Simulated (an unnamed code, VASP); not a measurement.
## One calculation of Sc2Al, two programs

File INCAR:

```
PREC = Accurate
ENCUT = 520
EDIFF = 1E-7
ISMEAR = 0
SIGMA = 0.15
LREAL = False
LASPH = True
NELM = 100
ALGO = Fast
ISIF = 2
LWAVE = False
LCHARG = True
GGA = PS
LELF = True
LVHAR = True
NBANDS = 34
```

Contents of KPOINTS:

```
Automatic mesh
0
Gamma
  12 12 8
```

The input POSCAR:

```
Sc2Al
1.0
    4.7296264979      0.0000000000      0.0000000000
   -2.3648132490      4.0959766976      0.0000000000
    0.0000000000      0.0000000000      6.0854513202
Sc Al
4 2
Direct
    0.0000000000      0.0000000000      0.0000000000
    0.0000000000      0.0000000000      0.5000000000
    0.3333333333      0.6666666667      0.7500000000
    0.6666666667      0.3333333333      0.2500000000
    0.3333333333      0.6666666667      0.2500000000
    0.6666666667      0.3333333333      0.7500000000
```

Input for the unnamed code:

```yaml
crystal:
  lattice:
    - [4.7296264979, 0.0, 0.0]
    - [-2.364813249, 4.0959766976, 0.0]
    - [0.0, 0.0, 6.0854513202]
  atoms:
    - { symbol: Sc, position: [0.0, 0.0, 0.0] }
    - { symbol: Sc, position: [0.0, 0.0, 0.5] }
    - { symbol: Sc, position: [0.3333333333, 0.6666666667, 0.75] }
    - { symbol: Sc, position: [0.6666666667, 0.3333333333, 0.25] }
    - { symbol: Al, position: [0.3333333333, 0.6666666667, 0.25] }
    - { symbol: Al, position: [0.6666666667, 0.3333333333, 0.75] }
basis:
  ecutwfc: 420
kpoints:
  mp_grid: { grid: [12, 12, 8] }
hamiltonian:
  xc: pbesol
scf:
  occupations: { method: gaussian, width: 0.15 }
output:
  forces: true
  stress: true
  eigenvalues: true
```

Change from the starting cell: strain -0.025 along x and y, +0.000 along z, atoms carried along.

Alike in both runs: task single point; functional PBEsol; k mesh 12 × 12 × 8; occupations gaussian, width 0.15 eV; no spin polarisation.

|  | VASP | unnamed code |
| --- | --- | --- |
| version | VASP 6.6.1 | unnamed code |
| potentials or method | VASP PAW PBE potentials, release 64 (Sc_sv, Al) | scalar-relativistic, plane waves, PAW |
| plane-wave cutoff (eV) | 520 | 420 |
| valence electrons in the cell | 50 | 50 |

|  | VASP | unnamed code | unnamed code less VASP |
| --- | --- | --- | --- |
| gap on the k mesh at the Fermi level (eV) | none | none | - |
| pressure (GPa) | 4.5 | 4.4 | -0.12 |
| traceless stress, the component that is largest in VASP (GPa) | -2.64 | -2.61 | +0.030 |

VASP's potentials were made for PBE, not for PBEsol. A gap of «none» marks a metal or a gap that the smearing closes. The functional is the same, so the differences come from potentials, cutoffs and numerics.

Run times:

|  | unnamed code | VASP |
| --- | --- | --- |
| wall time | 8.7 s | not given |
| run on | 2 threads | 1 core |
| processor | Intel Xeon Platinum 8259CL (Skylake/Cascade Lake) | Intel Xeon Platinum 8559C (Emerald Rapids) |
| launch command | `dft run input.yaml --threads 2 --pin off --max-ram 5120MiB --backend cpu --events-out ev --progress --plain --runs-dir out` | `mpirun -np 1 vasp_std > vasp.out` |

Each time is that of a single run on a host shared with other jobs, which can slow it. A time includes anything else that the run computed. The unnamed code was a development build. These times show the scale of the cost.
